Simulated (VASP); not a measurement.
# H18C10O11 in VASP: single point with PBE+D3(BJ)

Aim: the single point of H18C10O11 with PBE+D3(BJ).

Program: VASP 6.6.1. These are calculated values, not measurements. Logs are shortened: lines on timing, memory, paths and dates and some standing lists are left out, and cuts for length are marked.

## 1. The cell of the first run

The cell holds a disordered packing, 39 atoms: a = 8.456 Å, b = 8.678 Å, c = 8.577 Å, α = 89.46°, β = 87.44°, γ = 89.93°.

## 2. Single point, PBE+D3(BJ)

File INCAR:

```
SYSTEM = H18C10O11
PREC = Accurate
ENCUT = 520
EDIFF = 1E-6
ISMEAR = -1
SIGMA = 0.05
LREAL = Auto
LASPH = .TRUE.
NELM = 120
ALGO = Normal
ISIF = 2
LWAVE = .FALSE.
LCHARG = .FALSE.
GGA = PE
IVDW = 12
NBANDS = 87
GGA_COMPAT = .FALSE.
```

File KPOINTS:

```
Automatic mesh
0
G
  1 1 1
  0 0 0
```

File POSCAR:

```
H18C10O11
1.0
    8.4535100000      0.0044250000      0.1901250000
    0.0044250000      8.6777910000      0.0403600000
    0.1901250000      0.0403600000      8.5751540000
C O H
10 11 18
Direct
    0.6422330433     -0.0287441446      0.1683299864
    0.4784191398      0.0544555045      0.2063802862
    0.4302540814      0.5426568279      0.2163921853
    0.3419927096      0.6640520596      0.1358200092
    0.5119903909      0.3735886341      0.7212674886
    0.6052380147      0.2695475725      0.6081348723
    0.9706155028      0.5266396176      0.3700815813
    0.8185016239      0.8209764908      0.6272479500
    0.1434290763      0.1927753298      0.4658400461
    0.3621022067      0.8271043163      0.6159391875
    0.3958445679      0.0514865529      0.0683558633
    0.1783459921      0.6380567532      0.1037579031
    0.6065022884      0.3056345191      0.4406280451
    1.0402399181      0.5201085145      0.4882049705
    0.8885377527      0.5226428315      0.2646917939
    0.7646654192      0.7559058334      0.7339821101
    0.8638203776      0.8761229404      0.5070819520
    0.0927756400      0.1761039163      0.5945611563
    0.1707734329      0.2323872582      0.3378659499
    0.4420181676      0.9314309523      0.6536405927
    0.2620688446      0.7373922785      0.5897985049
    0.3838059635      0.1568281780      0.0341800632
    0.4104103466     -0.0154687473      0.2853937144
    0.4743070513      0.1720771586      0.2465701884
    0.7186049260     -0.0324991183      0.2735562420
    0.6128068909     -0.1382676082      0.1101520242
    0.7069046424      0.0300355901      0.0775365105
    0.1524313743      0.6454882351      0.0003343473
    0.3464755471      0.7680149985      0.2054807705
    0.3947919496      0.7161557758      0.0223711590
    0.4438870169      0.5618905586      0.3361488409
    0.4303851406      0.4182423762      0.2050450363
    0.5511496156      0.5723242222      0.1573632000
    0.7110239842      0.3342016705      0.3969640878
    0.7259223964      0.2560752477      0.6447054837
    0.5435912554      0.1538715457      0.6152005500
    0.4994708437      0.3098344361      0.8402220168
    0.5823059523      0.4748067187      0.7519778516
    0.4059559397      0.4228398621      0.6562858008
```

Potentials or basis: VASP PAW PBE potentials, release 64 (C, O, H).

Run with:

```
$ cat potpaw_PBE.64/C/POTCAR potpaw_PBE.64/O/POTCAR potpaw_PBE.64/H/POTCAR > POTCAR
$ mpirun -np 1 vasp_gam > vasp.out
```

OUTCAR:

```text
SYSTEM = H18C10O11
   PREC = Accurate
   ENCUT = 520
   EDIFF = 1E-6
   ISMEAR = -1
   LREAL = Auto
   LASPH = .TRUE.
   NELM = 120
   ISIF = 2
   GGA = PE
   IVDW = 12
 IVDW          = 12

 ion  position               nearest neighbor table
   1  0.642  0.971  0.168-  27 1.06  26 1.11  25 1.13   2 1.58
   2  0.478  0.054  0.206-  23 1.06  24 1.08  11 1.40   1 1.58
   3  0.430  0.543  0.216-  31 1.05  32 1.08  33 1.15   4 1.47
   4  0.342  0.664  0.136-  29 1.09  30 1.14  12 1.44   3 1.47
   5  0.512  0.374  0.721-  38 1.10  39 1.16  37 1.16   6 1.52
   6  0.605  0.270  0.608-  35 1.09  36 1.13  13 1.47   5 1.52
   7  0.971  0.527  0.370-  15 1.16  14 1.20
   8  0.819  0.821  0.627-  16 1.15  17 1.18
   9  0.143  0.193  0.466-  19 1.16  18 1.17
  10  0.362  0.827  0.616-  21 1.18  20 1.19
  11  0.396  0.051  0.068-  22 0.96   2 1.40
  12  0.178  0.638  0.104-  28 0.92   4 1.44
  13  0.607  0.306  0.441-  34 0.98   6 1.47
  14  0.040  0.520  0.488-   7 1.20
  15  0.889  0.523  0.265-   7 1.16
  16  0.765  0.756  0.734-   8 1.15
  17  0.864  0.876  0.507-   8 1.18
  18  0.093  0.176  0.595-   9 1.17
  19  0.171  0.232  0.338-   9 1.16
[... 18 lines left out ...]
  38  0.582  0.475  0.752-   5 1.10
  39  0.406  0.423  0.656-   5 1.16

  LATTYP: Found a triclinic cell.
 ALAT       =     8.4556489057
 B/A-ratio  =     1.4337333383
 C/A-ratio  =     1.7751007478
 COS(alpha) =     0.0006991318
 COS(beta)  =     0.5882015176
 COS(gamma) =     0.6982941323

  Lattice vectors:

 A1 = (   8.4535100000,   0.0044250000,   0.1901250000)
 A2 = (   8.4579350000,   8.6822160000,   0.2304850000)
 A3 = (   8.6392100000,  -8.6330060000,   8.7249190000)

Analysis of symmetry for initial positions (statically):
=====================================================================
 Subroutine PRICEL returns:
 Original cell was already a primitive cell.

 Routine SETGRP: Setting up the symmetry group for a
 triclinic supercell.

 Subroutine GETGRP returns: Found  1 space group operations
 (whereof  1 operations were pure point group operations)
 out of a pool of  2 trial point group operations.

The static configuration has the point symmetry C_1 .

Analysis of symmetry for dynamics (positions and initial velocities):
=====================================================================
 Subroutine PRICEL returns:
 Original cell was already a primitive cell.

 Routine SETGRP: Setting up the symmetry group for a
 triclinic supercell.

 Subroutine GETGRP returns: Found  1 space group operations
 (whereof  1 operations were pure point group operations)
 out of a pool of  2 trial point group operations.

The dynamic configuration has the point symmetry C_1 .

 Subroutine INISYM returns: Found  1 space group operations
 (whereof  1 operations are pure point group operations),
 and found     1 'primitive' translations

----------------------------------------------------------------------------------------

                                     Primitive cell

  volume of cell :     628.7268

  direct lattice vectors                    reciprocal lattice vectors
     8.453510000  0.004425000  0.190125000     0.118353095 -0.000048147 -0.002623852
     0.004425000  8.677791000  0.040360000    -0.000048147  0.115239242 -0.000541320
     0.190125000  0.040360000  8.575154000    -0.002623852 -0.000541320  0.116676704

  length of vectors
     8.455648906  8.677885984  8.577356386     0.118382186  0.115240524  0.116707459

  position of ions in fractional coordinates (direct lattice)
     0.642233043  0.971255855  0.168329986
     0.478419140  0.054455504  0.206380286
     0.430254081  0.542656828  0.216392185
     0.341992710  0.664052060  0.135820009
     0.511990391  0.373588634  0.721267489
     0.605238015  0.269547573  0.608134872
[... 31 lines left out ...]
     0.582305952  0.474806719  0.751977852
     0.405955940  0.422839862  0.656285801

  ion indices of the primitive-cell ions
   primitive index   ion index
                 1           1
                 2           2
                 3           3
                 4           4
                 5           5
                 6           6
[... 31 lines left out ...]
                38          38
                39          39

----------------------------------------------------------------------------------------

 KPOINTS: Automatic mesh

Automatic generation of k-mesh.
 Grid dimensions read from file:
 generate k-points for:    1    1    1

 Generating k-lattice:

  Cartesian coordinates                     Fractional coordinates (reciprocal lattice)
     0.118353095 -0.000048147 -0.002623852     1.000000000 -0.000000000 -0.000000000
    -0.000048147  0.115239242 -0.000541320     0.000000000  1.000000000  0.000000000
    -0.002623852 -0.000541320  0.116676704     0.000000000  0.000000000  1.000000000

  Length of vectors
     0.118382186  0.115240524  0.116707459

  Shift w.r.t. Gamma in fractional coordinates (k-lattice)
     0.000000000  0.000000000  0.000000000

 Subroutine IBZKPT returns following result:
 ===========================================

 Found      1 irreducible k-points:

 Following reciprocal coordinates:
            Coordinates               Weight
  0.000000  0.000000  0.000000      1.000000
   k-points           NKPTS =      1   k-points in BZ     NKDIM =      1   number of bands    NBANDS=     87
   number of dos      NEDOS =    301   number of ions     NIONS =     39
   total plane-waves  NPLWV = 286720
   dimension x,y,z NGX =    64 NGY =   70 NGZ =   64
   dimension x,y,z NGXF=   128 NGYF=  140 NGZF=  128
   ions per type =              10  11  18
   NGX,Y,Z   is equivalent  to a cutoff of  12.58, 13.41, 12.40 a.u.
   NGXF,Y,Z  is equivalent  to a cutoff of  25.17, 26.82, 24.81 a.u.
 SYSTEM =  H18C10O11
   PREC   = accura    normal or accurate (medium, high low for compatibility)
   ISTART =      0    job   : 0-new  1-cont  2-samecut
   ICHARG =      2    charge: 1-file 2-atom 10-const
   ISPIN  =      1    spin polarized calculation?
   LNONCOLLINEAR =      F non collinear calculations
   LSORBIT =      F    spin-orbit coupling
   LASPH  =      T    aspherical Exc in radial PAW
   ENCUT  =  520.0 eV  38.22 Ry    6.18 a.u.  15.72 16.14 15.95*2*pi/ulx,y,z
   NELM   =    120;   NELMIN=  2; NELMDL= -5     # of ELM steps
   EDIFF  = 0.1E-05   stopping-criterion for ELM
   LREAL  =      T    real-space projection
   EDIFFG = 0.1E-04   stopping-criterion for IOM
   NSW    =      0    number of steps for IOM
   IBRION =     -1    ionic relax: 0-MD 1-quasi-New 2-CG
   NFREE  =      0    steps in history (QN), initial steepest desc. (CG)
   ISIF   =      2    stress and relaxation
   ISYM   =      2    0-nonsym 1-usesym 2-fastsym
   POTIM  = 0.5000    time-step for ionic-motion
   TEBEG  =    0.0;   TEEND  =   0.0 temperature during run
   PSTRESS=    0.0 pullay stress
   NELECT =     124.0000    total number of electrons
   NUPDOWN=      -1.0000    fix difference up-down
   EMIN   =  10.00;   EMAX   =-10.00  energy-range for DOS
   EFERMI =   0.00;   METHOD = LEGACY
   ISMEAR =    -1;   SIGMA  =   0.05  broadening in eV -4-tet -1-fermi 0-gaus
   EFERMI_NEDOS =   21; number of points for ismear=-14 and -15
   IALGO  =     38    algorithm
   IMIX   =      4    mixing-type and parameters
     AMIX     =   0.40;   BMIX     =  1.00
     AMIX_MAG =   1.60;   BMIX_MAG =  1.00
  volume/ion in A,a.u.               =      16.12       108.79
  Fermi-wavevector in a.u.,A,eV,Ry     =   0.952931  1.800778 12.355141  0.908077
  Thomas-Fermi vector in A             =   2.081539
   LORBIT       =      0    0 simple, 1 ext, 2 COOP (PROOUT), +10 PAW based schemes
   GGA     = PE    functional components
   LHFCALC =     F    Hartree Fock is set to
   AEXX    =    0.0000 exact exchange contribution
   IVDW    =    12    specifies the selected vdW correction
   LEPSILON=     F    determine dielectric tensor
   LRPA    =     F    only Hartree local field effects (RPA)
 non-spin polarized calculation
  energy-cutoff  :      520.00
  volume of cell :      628.73
 maximum number of plane-waves:      8464
 NGX is ok and might be reduce to    64

 number of electron     124.0000004 magnetization

 Free energy of the ion-electron system (eV)
  ---------------------------------------------------
  ext. energy  EPLUGINS =         0.00000000
  ---------------------------------------------------
  free energy    TOTEN  =      -230.50714685 eV

  energy without entropy =     -230.50714685  energy(sigma->0) =     -230.50714685

 E-fermi :  -1.8497     XC(G=0):  -5.8157

 val. band max:       -3.0941599538   @ k =   0.0000   0.0000   0.0000
 cond. band min:       0.4693940447   @ k =   0.0000   0.0000   0.0000
 fundamental gap:      3.5635539985
 Fermi energy:        -1.8496976785

 k-point     1 :       0.0000    0.0000    0.0000
  band No.  band energies     occupation
      1     -26.6437      2.00000
      2     -26.4395      2.00000
      3     -26.4209      2.00000
      4     -26.1992      2.00000
      5     -25.4268      2.00000
      6     -25.3546      2.00000
[... 66 lines left out ...]
     73       2.7085      0.00000
     74       3.0354      0.00000
 [bands above 74 left out]

------------------------ aborting loop because EDIFF is reached ----------------------------------------

 Edisp (eV)   -1.37584

 E8    (eV) :    -0.3197

  FORCE on cell =-STRESS in cart. coord.  units (eV):
  Direction    XX          YY          ZZ          XY          YZ          ZX
  --------------------------------------------------------------------------------------
  -------------------------------------------------------------------------------------
  Total       0.23865     1.35755     3.71849     2.05034    -1.69921    -0.53513
  in kB       0.60815     3.45942     9.47578     5.22487    -4.33009    -1.36367
  external pressure =        4.51 kB  Pullay stress =        0.00 kB

 VOLUME and BASIS-vectors are now :
 -----------------------------------------------------------------------------
  energy-cutoff  :      520.00
  volume of cell :      628.73
      direct lattice vectors                 reciprocal lattice vectors
     8.453510000  0.004425000  0.190125000     0.118353095 -0.000048147 -0.002623852
     0.004425000  8.677791000  0.040360000    -0.000048147  0.115239242 -0.000541320
     0.190125000  0.040360000  8.575154000    -0.002623852 -0.000541320  0.116676704

 POSITION                                       TOTAL-FORCE (eV/Angst)
 -----------------------------------------------------------------------------------
      5.46542      8.43799      1.60476        -1.030467      0.420026      1.608363
      4.08380      0.48300      1.86290         1.785698     -0.615291     -1.083304
      3.68070      4.71970      1.95930         3.112338      0.098483     -1.703101
      2.91980      5.76950      1.25650        -1.453152      1.729017     -2.505871
      4.46690      3.27330      6.29740        -0.022576      0.825965     -0.232154
      5.23320      2.36630      5.34080        -0.617532     -1.568274     -0.528233
[... 31 lines left out ...]
      5.06760      4.15320      6.57820         0.059842      0.175584     -0.211417
      3.55840      3.69760      5.72200         0.658390     -0.935605      1.435351
 -----------------------------------------------------------------------------------
    total drift:                                0.006146      0.001202     -0.014279

  FREE ENERGIE OF THE ION-ELECTRON SYSTEM (eV)
  ---------------------------------------------------
  free  energy   TOTEN  =      -231.8829845358 eV

  energy  without entropy=     -231.8829845357  energy(sigma->0) =     -231.88298454
```

Wall time 1.8 min (1 thread of Intel Xeon (Emerald Rapids), shared host); peak memory 0.57 GiB.

What came out:

| Property | Result |
| --- | --- |
| Free energy | -231.8830 eV |
| Pressure | 0.5 GPa |
| Largest force | 3.552 eV/Å |
| Band gap on the k mesh | 3.56 eV |
| Dispersion energy per atom | -0.035 eV |

Forces in eV/Å, atoms in the order of the input:
```
C   -1.030  0.420  1.608
C    1.786 -0.615 -1.083
C    3.112  0.098 -1.703
C   -1.453  1.729 -2.506
C   -0.023  0.826 -0.232
C   -0.618 -1.568 -0.528
C    0.836 -0.383  2.205
C    0.629  0.880 -3.002
C   -1.369  0.878  1.059
C   -0.889  1.072  0.765
O   -0.973 -0.049 -1.540
O    0.004 -0.695  3.484
O   -0.180  0.518  0.630
O   -0.519  0.323 -1.440
O   -0.506  0.089 -0.886
O   -0.850 -1.175  2.686
O    0.272  0.286  0.381
O    0.433 -0.808  0.678
O    0.916 -0.173 -1.707
O    0.112 -1.056 -0.496
O    0.769 -0.137 -0.194
H   -0.215  0.168 -0.272
H   -0.636 -0.834  1.446
H    0.809  0.310  0.615
H   -0.689 -0.531 -0.881
H    0.254 -0.025  0.865
H    0.706  1.098 -0.888
H   -0.099  0.234 -2.489
H   -0.203  0.264  0.612
H    0.190 -1.126  0.705
H   -0.122  0.324  1.517
H   -0.989 -0.329 -0.643
H   -0.442 -0.524  1.019
H   -0.168  0.026  0.416
H    0.416 -0.169  0.104
H    0.725  0.818  0.047
H   -0.716  0.594 -1.577
H    0.060  0.176 -0.211
H    0.658 -0.936  1.435
```

Caveat: the k points lie up to 0.74 Å⁻¹ apart; the atoms stand as in a frame of molecular dynamics.
